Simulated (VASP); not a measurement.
As4S: single point with PBE

Crystal: As4S.

```
As S
1.0
     4.81911    0.00000    0.00000
     0.00000    4.81911    0.00000
     0.00000    0.00000    4.81911
As S
4 1
Cartesian
  0.0000 0.0000 0.0000
  2.4096 2.4096 0.0000
  2.4096 0.0000 2.4096
  0.0000 2.4096 2.4096
  2.4096 2.4096 2.4096
```

The cell was generated, and may not be a known phase.

- Program: VASP 6.6.1
- Task: single point
- Functional: PBE
- Potentials or basis: VASP PAW PBE potentials, release 64 (As, S)
- Cutoff: 500 eV
- k mesh: 4 × 4 × 4
- Occupations: gaussian, width 0.1 eV
- Spin: no spin polarisation

```yaml
Pressure: 0.1 GPa
Band_gap_on_the_k_mesh: zero (bands 13 and 14 overlap by 1.51 eV)
```

Levels at points of the mesh, in eV from the Fermi level:
```
           k point  band 10  band 11  band 12  band 13  band 14  band 15  band 16  band 17
(0.00, 0.00, 0.00)    -1.99    -1.99     0.04     0.04     0.04     2.59     2.59     2.59
(0.50, 0.00, 0.00)    -1.93    -1.03    -0.92    -0.14    -0.14     0.24     0.70     1.14
(0.50, 0.50, 0.00)    -1.61    -1.61    -1.49    -1.49    -0.98    -0.33     0.76     2.03
(0.50, 0.50, 0.50)    -1.37    -1.37    -0.26    -0.26     1.57     1.89     1.89     1.89
```

Wall time 30 s on 1 thread of Intel Xeon 8481C, with other jobs on the host, peak memory 0.2 GiB.
